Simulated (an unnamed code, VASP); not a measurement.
## One calculation of TiO2, two programs

```
Ti O
1.0
     4.59736    0.00000    0.00000
     0.00000    4.59736    0.00000
     0.00000    0.00000    2.99288
Ti O
2 4
Direct
  0.00000 0.00000 0.95533
  0.50000 0.50000 0.45533
  0.30514 0.30514 0.06683
  0.19486 0.80514 0.56683
  0.69486 0.69486 0.06683
  0.80514 0.19486 0.56683
```

Change from the starting cell: mode 8 (254.5 1/cm) frozen in, largest displacement -0.200 Å.

Alike in both runs: task single point; functional r2SCAN; k mesh 6 × 6 × 8; occupations gaussian, width 0.05 eV; no spin polarisation; Hubbard terms Ti d U = 4.0 eV.

|  | VASP | unnamed code |
| --- | --- | --- |
| version | VASP 6.6.1 | unnamed code |
| potentials or method | VASP PAW PBE potentials, release 64 (Ti_sv, O) | scalar-relativistic, plane waves, PAW |
| plane-wave cutoff (eV) | 520 | 500 |
| valence electrons in the cell | 48 | 48 |

```tsv
	VASP	unnamed code	unnamed code less VASP
gap on the k mesh at the Fermi level (eV)	3.78	3.71	-0.069
least direct gap on the mesh (eV)	4.15	4.07	-0.079
pressure (GPa)	23.0	16.3	-6.62
traceless stress, the component that is largest in VASP (GPa)	5.77	4.60	-1.171
rms of the force components (eV/Å)	2.371	1.782	-0.5891
```

VASP's potentials were made for PBE, not for r2SCAN. The programs project onto different local orbitals, so the same U acts differently, and such runs can settle in different states. Atom by atom the forces differ by 0.589 eV/Å (rms over components).

Time and hardware:

- unnamed code: 12 s of wall time on 2 threads of an AMD EPYC 7R43 (Zen 3), started by `dft run input.yaml --threads 2 --pin off --max-ram 5120MiB --backend cpu --events-out ev --progress --plain --runs-dir out`.

Each run was timed once on a shared host, so it is rough. A time includes anything else that the run computed. The unnamed code was a development build. These times show the scale of the cost.
